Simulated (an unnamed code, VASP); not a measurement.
# MnAs: VASP beside the unnamed code

```
CELL_PARAMETERS angstrom
3.70740 0.02050 0.01270
-1.83595 3.23443 0.02595
0.01949 0.05721 5.75070
ATOMIC_POSITIONS crystal
Mn 0.00356 0.99852 0.99267
Mn 0.99235 0.99784 0.50276
As 0.32993 0.66051 0.24784
As 0.67995 0.34379 0.75100
```

Alike in both runs: task single point; functional PBEsol; dispersion D4; k mesh 5 × 5 × 3; collinear spin.

|  | VASP | unnamed code |
| --- | --- | --- |
| version | VASP 6.6.1 | unnamed code |
| potentials or method | VASP PAW PBE potentials, release 64 (Mn_pv, As), cutoff 520 eV | plane waves, PAW |
| occupations | methfessel-paxton of order 1, width 0.1 eV | methfessel-paxton of order 1 |
| valence electrons in the cell | 36 | 60 |

```tsv
	VASP	unnamed code	unnamed code less VASP
pressure (GPa)	-10.0	-10.1	-0.16
traceless stress, the component that is largest in VASP (GPa)	-2.44	-2.41	+0.034
rms of the force components (eV/Å)	0.159	0.160	+0.0010
net moment per atom (μB)	1.66	1.67	+0.005
size of the moment on the site where the two differ most (μB)	3.33	3.28	-0.058
```

VASP's potentials were made for PBE, not for PBEsol. Site moments also hang on the region over which each program counts them. Atom by atom the forces differ by 0.001 eV/Å (rms over components). VASP's potentials hold 36 valence electrons a cell and the unnamed code's 60, so a difference there can come from the potentials and not from the codes. The unnamed code's warnings: given moment on shells, stability check not made, stress scf threshold loose.

The k mesh is coarse, so the values compare programs but aren't converged.
